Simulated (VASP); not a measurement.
# Zr8Si8Te8H in VASP: further runs

The runs below take Zr8Si8Te8H through single point, with PBEsol.

All numbers are computed with VASP 6.6.1; they aren't measurements. Logs are shortened: lines on timing, memory, paths and dates and some standing lists are left out, and cuts for length are marked.

## 1. The cell of the first run

The cell holds a slab with vacuum, 25 atoms: a = 7.380 Å, b = 7.380 Å, c = 19.361 Å, α = 90.00°, β = 90.00°, γ = 90.00°.

## 2. Single point, PBEsol

Input file INCAR:

```
PREC     = Accurate       # precision mode
ENCUT    = 400            # plane-wave cutoff, eV
EDIFF    = 1E-6           # SCF threshold, eV
ISMEAR   = -1             # smearing method
SIGMA    = 0.15           # smearing width, eV
LREAL    = False          # projectors in reciprocal space
LASPH    = True           # aspherical terms in the spheres
NELM     = 120            # most SCF steps
ALGO     = Normal         # electronic algorithm
ISIF     = 2              # what is computed and relaxed
LWAVE    = False          # write WAVECAR
LCHARG   = False          # write CHGCAR
GGA      = PS             # functional
NBANDS   = 106            # bands
GGA_COMPAT= False        
NELMDL   = -8
```

Input file KPOINTS:

```
Automatic mesh
0
Gamma
  2 2 1
```

Input file POSCAR:

```
Zr8Si8Te8H
1.0
    7.3800000000      0.0000000000      0.0000000000
    0.0000000000      7.3800000000      0.0000000000
    0.0000000000      0.0000000000     19.3612000000
Zr Si Te H
8 8 8 1
Direct
   -0.0135226287      0.2467108401      0.1603106729
    0.4688761518     -0.0222062331      0.3413804929
   -0.0137945799      0.7472701897      0.1597742392
    0.4680794038      0.4827558266      0.3384902279
    0.4868888889      0.2473588076      0.1607776377
    0.9695903794     -0.0196174797      0.3434169370
    0.4871338753      0.7469855014      0.1609013388
    0.9708659892      0.4813891599      0.3420709460
    0.0000000000      0.0000000000      0.0516496911
    0.2500000000      0.2500000000      0.0516496911
    0.0000000000      0.5000000000      0.0516496911
    0.2500000000      0.7500000000      0.0516496911
    0.5000000000      0.0000000000      0.0516496911
    0.7500000000      0.2500000000      0.0516496911
    0.5000000000      0.5000000000      0.0516496911
    0.7500000000      0.7500000000      0.0516496911
    0.2193596206      0.2312750678      0.4079402103
    0.2314196477     -0.0046785908      0.2264225874
    0.2175200542      0.7285059621      0.4094826767
    0.2285800813      0.4967275068      0.2259538148
    0.7128005420      0.2312607046      0.4040990744
    0.7316500000     -0.0039875339      0.2270495630
    0.7141668022      0.7284795393      0.4074256761
    0.7334131436      0.4958104336      0.2266030515
    0.9406528455      0.9847956640      0.4395077268
```

Potentials or basis: VASP PAW PBE potentials, release 64 (Zr_sv, Si, Te, H).

The run is started by

```bash
> cat potpaw_PBE.64/Zr_sv/POTCAR potpaw_PBE.64/Si/POTCAR potpaw_PBE.64/Te/POTCAR potpaw_PBE.64/H/POTCAR > POTCAR
> mpirun -np 1 vasp_std > vasp.out
```

OUTCAR:

```text
PREC = Accurate
   ENCUT = 400
   EDIFF = 1E-6
   ISMEAR = -1
   LREAL = False
   LASPH = True
   NELM = 120
   ISIF = 2
   GGA = PS
   NELMDL = -8

 ion  position               nearest neighbor table
   1  0.986  0.247  0.160-  14 2.73   9 2.78  11 2.82  10 2.87  20 2.87  18 2.89  24 2.92  22 2.94
                             3 3.69   5 3.69   5 3.69   3 3.69
   2  0.469  0.978  0.341-  18 2.84  21 2.87  23 2.88  17 2.92  19 2.93  22 2.95   4 3.65   6 3.68
                             6 3.70   4 3.73   7 3.89
   3  0.986  0.747  0.160-  16 2.72  11 2.78   9 2.81  12 2.86  20 2.87  18 2.88  22 2.93  24 2.93
                             7 3.68   1 3.69   1 3.69   7 3.70
   4  0.468  0.483  0.338-  20 2.81  21 2.88  23 2.89  24 2.92  19 2.93  17 2.94   2 3.65   8 3.67
                             8 3.71   2 3.73   5 3.86
   5  0.487  0.247  0.161-  10 2.74  13 2.79  15 2.82  14 2.87  24 2.88  22 2.89  20 2.93  18 2.94
                             1 3.69   7 3.69   7 3.69   1 3.69   4 3.86
   6  0.970  0.980  0.343-  25 1.87  22 2.86  17 2.90  21 2.90  19 2.91  23 2.92  18 2.98   8 3.68
                             2 3.68   2 3.70   8 3.70
   7  0.487  0.747  0.161-  12 2.75  15 2.79  13 2.82  16 2.87  22 2.88  24 2.89  18 2.92  20 2.94
                             3 3.68   5 3.69   5 3.69   3 3.70   2 3.89
   8  0.971  0.481  0.342-  24 2.84  19 2.89  17 2.90  21 2.91  23 2.92  20 2.95   4 3.67   6 3.68
                             6 3.70   4 3.71
   9  0.000  0.000  0.052-  10 2.61  12 2.61  14 2.61  16 2.61   1 2.78   3 2.81
  10  0.250  0.250  0.052-   9 2.61  11 2.61  13 2.61  15 2.61   5 2.74   1 2.87
  11  0.000  0.500  0.052-  10 2.61  12 2.61  14 2.61  16 2.61   3 2.78   1 2.82
  12  0.250  0.750  0.052-   9 2.61  11 2.61  13 2.61  15 2.61   7 2.75   3 2.86
  13  0.500  0.000  0.052-  10 2.61  12 2.61  14 2.61  16 2.61   5 2.79   7 2.82
  14  0.750  0.250  0.052-   9 2.61  11 2.61  13 2.61  15 2.61   1 2.73   5 2.87
  15  0.500  0.500  0.052-  10 2.61  12 2.61  14 2.61  16 2.61   7 2.79   5 2.82
  16  0.750  0.750  0.052-   9 2.61  11 2.61  13 2.61  15 2.61   3 2.72   7 2.87
  17  0.219  0.231  0.408-   6 2.90   8 2.90   2 2.92   4 2.94  21 3.64  19 3.67
  18  0.231  0.995  0.226-   2 2.84   3 2.88   1 2.89   7 2.92   5 2.94   6 2.98  20 3.68
  19  0.218  0.729  0.409-   8 2.89   6 2.91   2 2.93   4 2.93  23 3.67  17 3.67
  20  0.229  0.497  0.226-   4 2.81   1 2.87   3 2.87   5 2.93   7 2.94   8 2.95  24 3.65  18 3.68

  21  0.713  0.231  0.404-   2 2.87   4 2.88   6 2.90   8 2.91  17 3.64  23 3.67
  22  0.732  0.996  0.227-   6 2.86   7 2.88   5 2.89   3 2.93   1 2.94   2 2.95
  23  0.714  0.728  0.407-   2 2.88   4 2.89   8 2.92   6 2.92  19 3.67  21 3.67
  24  0.733  0.496  0.227-   8 2.84   5 2.88   7 2.89   1 2.92   4 2.92   3 2.93  20 3.65
  25  0.941  0.985  0.440-   6 1.87

  LATTYP: Found a simple tetragonal cell.
 ALAT       =     7.3800000000
 C/A-ratio  =     2.6234688347

  Lattice vectors:

 A1 = (   7.3800000000,   0.0000000000,   0.0000000000)
 A2 = (   0.0000000000,   7.3800000000,   0.0000000000)
 A3 = (   0.0000000000,   0.0000000000,  19.3612000000)

Analysis of symmetry for initial positions (statically):
=====================================================================
 Subroutine PRICEL returns:
 Original cell was already a primitive cell.

 Routine SETGRP: Setting up the symmetry group for a
 simple tetragonal supercell.

 Subroutine GETGRP returns: Found  1 space group operations
 (whereof  1 operations were pure point group operations)
 out of a pool of 16 trial point group operations.

The static configuration has the point symmetry C_1 .

Analysis of symmetry for dynamics (positions and initial velocities):
=====================================================================
 Subroutine PRICEL returns:
 Original cell was already a primitive cell.

 Routine SETGRP: Setting up the symmetry group for a
 simple tetragonal supercell.

 Subroutine GETGRP returns: Found  1 space group operations
 (whereof  1 operations were pure point group operations)
 out of a pool of 16 trial point group operations.

The dynamic configuration has the point symmetry C_1 .

 Subroutine INISYM returns: Found  1 space group operations
 (whereof  1 operations are pure point group operations),
 and found     1 'primitive' translations

----------------------------------------------------------------------------------------

                                     Primitive cell

  volume of cell :    1054.4961

  direct lattice vectors                    reciprocal lattice vectors
     7.380000000  0.000000000  0.000000000     0.135501355  0.000000000  0.000000000
     0.000000000  7.380000000  0.000000000     0.000000000  0.135501355  0.000000000
     0.000000000  0.000000000 19.361200000     0.000000000  0.000000000  0.051649691

  length of vectors
[... 67 lines left out ...]
  Cartesian coordinates                     Fractional coordinates (reciprocal lattice)
     0.067750678  0.000000000  0.000000000     0.500000000  0.000000000  0.000000000
     0.000000000  0.067750678  0.000000000     0.000000000  0.500000000  0.000000000
     0.000000000  0.000000000  0.051649691     0.000000000  0.000000000  1.000000000

  Length of vectors
     0.067750678  0.067750678  0.051649691

  Shift w.r.t. Gamma in fractional coordinates (k-lattice)
     0.000000000  0.000000000  0.000000000

 Subroutine IBZKPT returns following result:
 ===========================================

 Found      4 irreducible k-points:

 Following reciprocal coordinates:
            Coordinates               Weight
  0.000000  0.000000  0.000000      1.000000
  0.500000  0.000000  0.000000      1.000000
  0.000000  0.500000  0.000000      1.000000
  0.500000  0.500000  0.000000      1.000000
   k-points           NKPTS =      4   k-points in BZ     NKDIM =      4   number of bands    NBANDS=    106
   number of dos      NEDOS =    301   number of ions     NIONS =     25
   total plane-waves  NPLWV = 290304
   dimension x,y,z NGX =    48 NGY =   48 NGZ =  126
   dimension x,y,z NGXF=    96 NGYF=   96 NGZF=  252
   ions per type =               8   8   8   1
   NGX,Y,Z   is equivalent  to a cutoff of  10.81, 10.81, 10.82 a.u.
   NGXF,Y,Z  is equivalent  to a cutoff of  21.63, 21.63, 21.64 a.u.
 SYSTEM =  unknown system
   PREC   = accura    normal or accurate (medium, high low for compatibility)
   ISTART =      0    job   : 0-new  1-cont  2-samecut
   ICHARG =      2    charge: 1-file 2-atom 10-const
   ISPIN  =      1    spin polarized calculation?
   LNONCOLLINEAR =      F non collinear calculations
   LSORBIT =      F    spin-orbit coupling
   LASPH  =      T    aspherical Exc in radial PAW
   ENCUT  =  400.0 eV  29.40 Ry    5.42 a.u.  12.03 12.03 31.57*2*pi/ulx,y,z
   NELM   =    120;   NELMIN=  2; NELMDL= -8     # of ELM steps
   EDIFF  = 0.1E-05   stopping-criterion for ELM
   LREAL  =      F    real-space projection
   EDIFFG = 0.1E-04   stopping-criterion for IOM
   NSW    =      0    number of steps for IOM
   IBRION =     -1    ionic relax: 0-MD 1-quasi-New 2-CG
   NFREE  =      0    steps in history (QN), initial steepest desc. (CG)
   ISIF   =      2    stress and relaxation
   ISYM   =      2    0-nonsym 1-usesym 2-fastsym
   POTIM  = 0.5000    time-step for ionic-motion
   TEBEG  =    0.0;   TEEND  =   0.0 temperature during run
   PSTRESS=    0.0 pullay stress
   NELECT =     177.0000    total number of electrons
   NUPDOWN=      -1.0000    fix difference up-down
   EMIN   =  10.00;   EMAX   =-10.00  energy-range for DOS
   EFERMI =   0.00;   METHOD = LEGACY
   ISMEAR =    -1;   SIGMA  =   0.15  broadening in eV -4-tet -1-fermi 0-gaus
   EFERMI_NEDOS =   21; number of points for ismear=-14 and -15
   IALGO  =     38    algorithm
   IMIX   =      4    mixing-type and parameters
     AMIX     =   0.40;   BMIX     =  1.00
     AMIX_MAG =   1.60;   BMIX_MAG =  1.00
  volume/ion in A,a.u.               =      42.18       284.64
  Fermi-wavevector in a.u.,A,eV,Ry     =   0.903062  1.706540 11.095838  0.815521
  Thomas-Fermi vector in A             =   2.026342
   LORBIT       =      0    0 simple, 1 ext, 2 COOP (PROOUT), +10 PAW based schemes
   GGA     = PS    functional components
   LHFCALC =     F    Hartree Fock is set to
   AEXX    =    0.0000 exact exchange contribution
   IVDW    =     0    specifies the selected vdW correction
   LEPSILON=     F    determine dielectric tensor
   LRPA    =     F    only Hartree local field effects (RPA)
 non-spin polarized calculation
  energy-cutoff  :      400.00
  volume of cell :     1054.50
 maximum number of plane-waves:     19200
   NGX = 25   NGY = 25   NGZ = 63

 number of electron     177.0000007 magnetization

 Free energy of the ion-electron system (eV)
  ---------------------------------------------------
  ext. energy  EPLUGINS =         0.00000000
  ---------------------------------------------------
  free energy    TOTEN  =      -160.93982002 eV

  energy without entropy =     -159.88566436  energy(sigma->0) =     -160.41274219

 E-fermi :   1.8142     XC(G=0):  -6.0388

 val. band max:        1.8119113172   @ k =   0.5000   0.5000   0.0000
 cond. band min:       1.8186076947   @ k =   0.5000   0.5000   0.0000
 fundamental gap:      0.0066963775
 Fermi energy:         1.8142145582

 k-point     1 :       0.0000    0.0000    0.0000
  band No.  band energies     occupation
      1     -47.5053      2.00000
      2     -47.5039      2.00000
      3     -47.4192      2.00000
      4     -47.0966      2.00000
      5     -46.8520      2.00000
      6     -46.8409      2.00000
[... 401 lines left out ...]
     99       3.1880      0.00021
    100       3.2225      0.00017
 [bands above 100 left out]

------------------------ aborting loop because EDIFF is reached ----------------------------------------

  FORCE on cell =-STRESS in cart. coord.  units (eV):
  Direction    XX          YY          ZZ          XY          YZ          ZX
  --------------------------------------------------------------------------------------
  -------------------------------------------------------------------------------------
  Total       -8.8598654     -7.6257019     -2.0389879     -0.1188669      1.9771006      8.6306721
  in kB      -13.4614770    -11.5863171     -3.0979916     -0.1806036      3.0039615     13.1132459
  external PRESSURE =      -9.3819285 kB  Pullay stress =       0.0000000 kB

 VOLUME and BASIS-vectors are now :
 -----------------------------------------------------------------------------
  energy-cutoff  :      400.00
  volume of cell :     1054.50
      direct lattice vectors                 reciprocal lattice vectors
     7.380000000  0.000000000  0.000000000     0.135501355  0.000000000  0.000000000
     0.000000000  7.380000000  0.000000000     0.000000000  0.135501355  0.000000000
     0.000000000  0.000000000 19.361200000     0.000000000  0.000000000  0.051649691

 POSITION                                       TOTAL-FORCE (eV/Angst)
 -----------------------------------------------------------------------------------
      7.28020      1.82073      3.10381        -0.005216      0.004659     -0.000843
      3.46031      7.21612      6.60954         0.171170      0.071136     -0.060632
      7.27820      5.51485      3.09342        -0.005751     -0.004551      0.012991
      3.45443      3.56274      6.55358         0.155041      0.017039     -0.064021
      3.59324      1.82551      3.11285        -0.006931      0.005542      0.016052
      7.15558      7.23522      6.64896         0.140147      0.026448     -0.110509
[... 17 lines left out ...]
      5.41259      3.65908      4.38731        -0.011645      0.021075     -0.011869
      6.94202      7.26779      8.50940         0.217746     -0.028404     -0.035848
 -----------------------------------------------------------------------------------
    total drift:                                0.000323     -0.000160     -0.002340

  FREE ENERGIE OF THE ION-ELECTRON SYSTEM (eV)
  ---------------------------------------------------
  free  energy   TOTEN  =      -160.9398200230 eV

  energy  without entropy=     -159.8856643592  energy(sigma->0) =     -160.41274219
```

Run time: 20 min. Hardware: 1 thread of Intel Xeon Platinum 8375C at 2.90GHz (Ice Lake), shared host; peak memory 0.75 GiB.

Results:

- Free energy: -160.9398 eV
- Largest force: 0.335 eV/Å
- Band gap on the k mesh: zero (an odd number of electrons rules out a gap without spin polarisation)

Forces in eV/Å, atoms in the order of the input:
```
Zr  -0.005  0.005 -0.001
Zr   0.171  0.071 -0.061
Zr  -0.006 -0.005  0.013
Zr   0.155  0.017 -0.064
Zr  -0.007  0.006  0.016
Zr   0.140  0.026 -0.111
Zr   0.003 -0.002  0.003
Zr   0.110  0.021 -0.079
Si  -0.060 -0.047  0.055
Si  -0.234 -0.017 -0.028
Si  -0.059 -0.082  0.099
Si  -0.204 -0.011 -0.036
Si  -0.059 -0.065  0.141
Si  -0.291 -0.024 -0.036
Si  -0.064 -0.054  0.150
Si  -0.330 -0.006 -0.057
Te   0.123  0.066 -0.026
Te  -0.015  0.023  0.006
Te   0.155  0.038 -0.061
Te  -0.014 -0.031  0.012
Te   0.158  0.069  0.156
Te  -0.018 -0.037 -0.029
Te   0.144  0.045 -0.016
Te  -0.012  0.021 -0.012
H    0.218 -0.028 -0.036
```

Caveat: the k points lie up to 0.43 Å⁻¹ apart, too coarse for converged energies and pressures of a metal; the PAW data sets were made with another functional, which shifts forces and pressure a little; spin-orbit coupling is left out, which moves the levels of the heavy elements.

## 3. Single point, PBEsol

Input file INCAR:

```
SYSTEM = Zr8Si8Te8H
PREC = Accurate
ENCUT = 400
EDIFF = 1E-6
ISMEAR = -1
SIGMA = 0.15
LREAL = .False.
LASPH = .True.
NELM = 120
ALGO = Normal
ISIF = 2
LWAVE = .False.
LCHARG = .False.
GGA = PS
NBANDS = 106
GGA_COMPAT = .False.
NELMDL = -8
```

Input file KPOINTS:

```
regular mesh
0
Gamma
  2 2 1
  0 0 0
```

Input file POSCAR:

```
Zr8Si8Te8H
1.0
    7.3800000000      0.0000000000      0.0000000000
    0.0000000000      7.3800000000      0.0000000000
    0.0000000000      0.0000000000     19.3612000000
Zr Si Te H
8 8 8 1
Direct
   -0.0025264228      0.2507727642      0.1601554656
    0.2254821138      0.0006136856      0.3772209367
   -0.0025299458      0.7493776423      0.1601492676
    0.2290620596      0.5041685637      0.3739076607
    0.4976009485      0.2504119241      0.1561405285
    0.8193651762      0.0019059621      0.3719386712
    0.4976054201      0.7497195122      0.1561260666
    0.8046574526      0.5027863144      0.3751912072
    0.0000000000      0.0000000000      0.0516496911
    0.2500000000      0.2500000000      0.0516496911
    0.0000000000      0.5000000000      0.0516496911
    0.2500000000      0.7500000000      0.0516496911
    0.5000000000      0.0000000000      0.0516496911
    0.7500000000      0.2500000000      0.0516496911
    0.5000000000      0.5000000000      0.0516496911
    0.7500000000      0.7500000000      0.0516496911
    0.0161761518      0.2546294038      0.4578786439
    0.2470654472      0.0000613821      0.2294053571
    0.0144859079      0.7502115176      0.4588730037
    0.2498987805      0.5001528455      0.2276584613
    0.5173508130      0.2476032520      0.3903103630
    0.7439464770      0.0000722222      0.2253836023
    0.5185436314      0.7571050136      0.3947904572
    0.7455949864      0.5001422764      0.2291581617
    0.7272548780      1.0042733062      0.4626219449
```

Potentials or basis: VASP PAW PBE potentials, release 64 (Zr_sv, Si, Te, H).

The run is started by

```bash
> cat potpaw_PBE.64/Zr_sv/POTCAR potpaw_PBE.64/Si/POTCAR potpaw_PBE.64/Te/POTCAR potpaw_PBE.64/H/POTCAR > POTCAR
> mpirun -np 1 vasp_std > vasp.out
```

It took 29 min on 1 thread of Intel Xeon 8259CL, shared host; peak memory 0.78 GiB.

It converged, with:

| Property | Result |
| --- | --- |
| Free energy | -157.9683 eV |
| Largest force | 0.244 eV/Å |
| Band gap on the k mesh | zero (an odd number of electrons rules out a gap without spin polarisation) |

Forces in eV/Å, atoms in the order of the input:
```
Zr   0.008 -0.035  0.001
Zr   0.213  0.018 -0.031
Zr   0.013  0.025  0.025
Zr   0.040 -0.031 -0.031
Zr   0.000 -0.016 -0.014
Zr  -0.184  0.001  0.137
Zr   0.001  0.022 -0.005
Zr   0.048 -0.002 -0.106
Si   0.013  0.007  0.049
Si  -0.243 -0.014  0.008
Si  -0.009 -0.001  0.078
Si  -0.238  0.014  0.003
Si  -0.040  0.000 -0.071
Si   0.141  0.022  0.003
Si   0.009  0.004 -0.074
Si   0.134 -0.022 -0.002
Te  -0.030  0.076  0.055
Te   0.037 -0.006  0.047
Te  -0.003 -0.071  0.064
Te  -0.053  0.009  0.005
Te   0.002  0.175  0.025
Te  -0.030 -0.009  0.001
Te  -0.018 -0.179  0.012
Te   0.071  0.013 -0.061
H    0.118  0.000 -0.117
```

Levels at points of the mesh, in eV from the Fermi level:
| k point | band 84 | band 85 | band 86 | band 87 | band 88 | band 89 | band 90 | band 91 | band 92 | band 93 |
| --- | --- | --- | --- | --- | --- | --- | --- | --- | --- | --- |
| (0.00, 0.00, 0.00) | -0.39 | -0.38 | -0.15 | -0.14 | 0.02 | 0.23 | 0.26 | 0.37 | 0.41 | 0.56 |
| (0.50, 0.00, 0.00) | -0.71 | -0.61 | -0.56 | -0.52 | -0.50 | -0.39 | -0.30 | -0.10 | 0.33 | 0.68 |
| (0.00, 0.50, 0.00) | -0.57 | -0.55 | -0.54 | -0.52 | -0.16 | -0.08 | 0.13 | 0.24 | 0.61 | 0.67 |
| (0.50, 0.50, 0.00) | -0.26 | -0.19 | -0.05 | -0.03 | 0.06 | 0.06 | 0.08 | 0.10 | 0.32 | 0.34 |

Caveat: the k points lie up to 0.43 Å⁻¹ apart, too coarse for converged energies and pressures of a metal; the PAW data sets were made with another functional, which shifts forces and pressure a little; spin-orbit coupling is left out, which moves the levels of the heavy elements.
